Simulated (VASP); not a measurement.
A run of VASP 6.6.1 is set up as follows.

Contents of INCAR:

```
SYSTEM = CaF2
  PREC = Accurate
  ENCUT = 600
  EDIFF = 1E-6
  ISMEAR = 0
  SIGMA = 0.05
  LREAL = .False.
  LASPH = .True.
  NELM = 120
  ALGO = Normal
  ISIF = 2
  LWAVE = .False.
  LCHARG = .False.
  GGA = PE
  NBANDS = 19
  GGA_COMPAT = .False.
```

KPOINTS

```
regular mesh
0
Gamma
  10 10 10
  0 0 0
```

POSCAR

```
CaF2
1.0
    0.0000000000      2.4333896199      3.4408129226
    2.4333896199      0.0000000000      3.4408129226
    2.4333896199      2.4333896199      0.0000000000
Ca F
1 2
Direct
    0.0000000000      0.0000000000      0.0000000000
    0.2500000000      0.2500000000      0.2500000000
    0.7500000000      0.7500000000      0.7500000000
```

Potentials or basis: VASP PAW PBE potentials, release 64 (Ca_sv, F).

The run is started by

```bash
$ cat potpaw_PBE.64/Ca_sv/POTCAR potpaw_PBE.64/F/POTCAR > POTCAR
$ mpirun -np 1 vasp_std > vasp.out
```

Estimate the band gap on the k mesh.

3.82 eV (least direct gap 4.14 eV).

Predict the pressure.

2.3 GPa.

Stress tensor (GPa, compression positive):
```
 19.76   0.00   0.00
  0.00  19.76   0.00
  0.00   0.00 -32.68
```

 A k mesh can miss the band edges.

The PBE single point behind this (3 atoms in its input) took 2.7 min on one MPI rank of Intel Xeon 8259CL. The host was shared with other jobs.
